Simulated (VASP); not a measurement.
Input of a VASP 6.6.1 run:

The input POSCAR:

```
Zn
1.0
   -1.5318281208      1.5318281208      1.5318281208
    1.5318281208     -1.5318281208      1.5318281208
    1.5318281208      1.5318281208     -1.5318281208
Zn
1
Direct
    0.0000000000      0.0000000000      0.0000000000
```

File INCAR.step1:

```
PREC = Accurate
ENCUT = 550
ISMEAR = -1
SIGMA = 0.05
LREAL = F
LASPH = T
NELM = 120
NBANDS = 12
GGA = PE
ALGO = Normal
EDIFF = 1E-5
LWAVE = T
LCHARG = F
GGA_COMPAT = F
```

INCAR.step2

```
PREC = Accurate
ENCUT = 550
EDIFF = 1E-6
ISMEAR = -1
SIGMA = 0.05
LREAL = F
LASPH = T
NELM = 120
ALGO = Normal
ISIF = 2
LWAVE = F
LCHARG = F
METAGGA = R2SCAN
LMIXTAU = T
NBANDS = 12
ISTART = 1
GGA_COMPAT = F
```

The input KPOINTS:

```
Automatic mesh
0
Gamma
  11 11 11
```

Potentials or basis: VASP PAW PBE potentials, release 64 (Zn).

Run with:

```console
$ cat potpaw_PBE.64/Zn/POTCAR > POTCAR
$ cp INCAR.step1 INCAR
$ mpirun -np 1 vasp_std > vasp.out
$ cp INCAR.step2 INCAR
$ mpirun -np 1 vasp_std > vasp.out
```

(1) What does it give for the pressure?

(2) Estimate the band gap on the k mesh.

## Answers

(1) 0.4 GPa.

(2) zero (bands 6 and 7 overlap by 4.08 eV).

Caveat: the PAW data sets were made with another functional, which shifts forces and pressure a little.

Time and hardware: the r2SCAN single point behind this took 37 s of wall time on one MPI rank of Intel Xeon Platinum 8259CL (Skylake/Cascade Lake). The host was shared with other jobs, which can slow a run.
